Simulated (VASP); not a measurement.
RbNa3Te2: single point with PBE

Crystal: RbNa3Te2.

```xyz
6
Lattice="5.1852 0.0000 0.0000 -2.5926 4.4905 0.0000 0.0000 0.0000 8.3304" Properties=species:S:1:pos:R:3 pbc="T T T"
Rb    0.0000    0.0000    0.0000
Na    0.0000    2.9937    2.7989
Na    2.5926    1.4968    5.5314
Na    0.0000    0.0000    4.1652
Te    0.0000    2.9937    6.0041
Te    2.5926    1.4968    2.3263
```

```
Program                : VASP 6.6.1
Task                   : single point
Functional             : PBE
Potentials or basis    : VASP PAW PBE potentials, release 64 (Rb_sv, Na_pv, Te)
Cutoff                 : 520 eV
k mesh                 : 6 × 6 × 4
Occupations            : gaussian, width 0.02 eV
Spin                   : no spin polarisation
Dipole correction      : no
Further INCAR settings : ALGO = Normal; EDIFF = 1e-07; NBANDS = 30
```

The pressure is 1.1 GPa and the largest force is 0.006 eV/Å. The band gap on the k mesh is 1.78 eV.

Forces on the atoms (eV/Å):
```
Rb   0.000  0.000  0.000
Na   0.000  0.000 -0.006
Na   0.000  0.000  0.006
Na   0.000  0.000  0.000
Te   0.000  0.000 -0.003
Te   0.000  0.000  0.003
```

Levels at points of the mesh, in eV from the valence-band top:
```csv
k point,band 19,band 20,band 21,band 22,band 23,band 24
"(0.00, 0.00, 0.00)",-0.32,-0.32,0.00,1.78,3.16,4.27
"(0.50, 0.00, 0.00)",-0.89,-0.62,-0.59,2.54,3.70,4.40
"(0.00, 0.00, 0.50)",-0.57,-0.48,-0.48,2.84,2.93,4.38
"(0.50, 0.00, 0.50)",-0.77,-0.53,-0.38,2.84,3.40,3.71
```

Run time: 4.3 min on 1 thread of Intel Xeon 8259CL, with other jobs on the host, peak memory 0.37 GiB.

Caveat: spin-orbit coupling is left out, which moves the levels of the heavy elements. A k mesh can miss the band edges.
